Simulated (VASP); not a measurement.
A run of VASP 6.6.1:

INCAR

```
SYSTEM = Zn2CdSeS2
PREC     = Accurate       ! precision mode
ENCUT    = 500            ! plane-wave cutoff, eV
EDIFF    = 1E-6           ! SCF threshold, eV
ISMEAR   = 0              ! smearing method
SIGMA    = 0.15           ! smearing width, eV
LREAL    = .False.        ! projectors in reciprocal space
LASPH    = .True.         ! aspherical terms in the spheres
NELM     = 120            ! most SCF steps
ALGO     = Normal         ! electronic algorithm
ISIF     = 2              ! what is computed and relaxed
LWAVE    = .False.        ! write WAVECAR
LCHARG   = .False.        ! write CHGCAR
GGA      = PE             ! functional
NBANDS   = 36             ! bands
GGA_COMPAT= .False.
```

Contents of KPOINTS:

```
Automatic mesh
0
Gamma
  4 4 4
  0 0 0
```

Contents of POSCAR:

```
Zn2CdSeS2
1.0
   -2.2327266334      2.2327266334      6.8510198383
    2.2327266334     -2.2327266334      6.8510198383
    2.2327266334      2.2327266334     -6.8510198383
Zn Cd Se S
2 1 1 2
Direct
    0.6841335223      0.6841335223      0.0000000000
    0.3158664777      0.3158664777      0.0000000000
    0.0000000000      0.0000000000      0.0000000000
    0.5000000000      0.5000000000      0.0000000000
    0.2500000000      0.7500000000      0.5000000000
    0.7500000000      0.2500000000      0.5000000000
```

Potentials or basis: VASP PAW PBE potentials, release 64 (Zn, Cd, Se, S).

The run is started by

```sh
$ cat potpaw_PBE.64/Zn/POTCAR potpaw_PBE.64/Cd/POTCAR potpaw_PBE.64/Se/POTCAR potpaw_PBE.64/S/POTCAR > POTCAR
$ mpirun -np 1 vasp_std > vasp.out
```

Hardware: 1 thread of Intel Xeon 8481C, with other jobs on the host.

Problem. How long does it take, and how much memory?

Solution. Wall time 3.2 min on 1 thread of Intel Xeon 8481C (shared host), peak memory 0.46 GiB. Counts: scf iterations 16, k points 13.
